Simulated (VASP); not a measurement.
Here is a VASP 6.6.1 calculation.

Contents of INCAR:

```
SYSTEM = PbS
PREC     = Accurate       ! precision mode
ENCUT    = 500            ! plane-wave cutoff, eV
EDIFF    = 1E-6           ! SCF threshold, eV
ISMEAR   = 0              ! smearing method
SIGMA    = 0.01           ! smearing width, eV
LREAL    = .FALSE.        ! projectors in reciprocal space
LASPH    = .TRUE.         ! aspherical terms in the spheres
NELM     = 120            ! most SCF steps
ALGO     = Normal         ! electronic algorithm
ISIF     = 2              ! what is computed and relaxed
LWAVE    = .FALSE.        ! write WAVECAR
LCHARG   = .FALSE.        ! write CHGCAR
GGA      = PE             ! functional
NBANDS   = 17             ! bands
GGA_COMPAT= .FALSE.
```

File KPOINTS:

```
regular mesh
0
G
  6 6 6
  0 0 0
```

File POSCAR:

```
PbS
1.0
    0.0000000000      3.0381137284      3.0381137284
    3.0381137284      0.0000000000      3.0381137284
    3.0381137284      3.0381137284      0.0000000000
Pb S
1 1
Direct
    0.0000000000      0.0000000000      0.0000000000
    0.5000000000      0.5000000000      0.5000000000
```

Potentials or basis: VASP PAW PBE potentials, release 64 (Pb_d, S).

Launch:

```sh
$ cat potpaw_PBE.64/Pb_d/POTCAR potpaw_PBE.64/S/POTCAR > POTCAR
$ mpirun -np 1 vasp_std > vasp.out
```

Q: Estimate the band gap on the k mesh.

A: 0.60 eV.

Q: Predict the pressure.

A: -1.7 GPa.

Caveat: spin-orbit coupling is left out, which moves the levels of the heavy elements. A k mesh can miss the band edges.

Time and hardware: the PBE single point behind this (2 atoms in its input) needed 10 s of wall time on one MPI rank of Intel Xeon 8481C. The host was shared, so the time is rough.
